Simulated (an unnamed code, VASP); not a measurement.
# One calculation of C7O, two programs

```xyz
8
Lattice="2.4650 0.0000 0.0000 -1.2325 2.1348 0.0000 0.0000 0.0000 26.8487" Properties=species:S:1:pos:R:3 pbc="T T T"
C     1.2325    0.7116    8.5000
C     0.0000    1.4232    8.5016
C     0.0000    1.4102   11.8699
C     0.0000   -0.0129   11.8713
C     0.0000    0.0144   15.2475
C     1.2325    0.7260   15.2479
C     1.2325    1.5377   18.6535
O     1.2325    1.5383   19.7876
```

Alike in both runs: task single point; functional PBE; dispersion D3(BJ); k mesh 12 × 12 × 1; occupations gaussian, width 0.05 eV; no spin polarisation.

```csv
,VASP,unnamed code
version,VASP 6.6.1,unnamed code
potentials or method,"VASP PAW PBE potentials, release 64 (C_h, O_h)","scalar-relativistic, plane waves, PAW"
plane-wave cutoff (eV),1000,420
valence electrons in the cell,34,34
```

VASP gave:

```
gap on the k mesh at the Fermi level (eV) : none
rms of the force components (eV/Å)        : 0.010
```

Question: Estimate the unnamed code's values.

Answer: gap on the k mesh at the Fermi level (eV): none; rms of the force components (eV/Å): 0.004.

Atom by atom the forces differ by 0.009 eV/Å (rms over components). A gap of «none» marks a metal or a gap that the smearing closes.

Run times:

- unnamed code: 22 s of wall time on 1 thread of an Intel Xeon Platinum 8488C (Sapphire Rapids), started by `dft run input.yaml --threads 1 --pin off --max-ram 2560MiB --backend cpu --events-out ev --progress --plain --runs-dir out`.

Each time is that of a single run on a host shared with other jobs, which can slow it. A time includes anything else that the run computed. The unnamed code was a development build. These times show the scale of the cost.
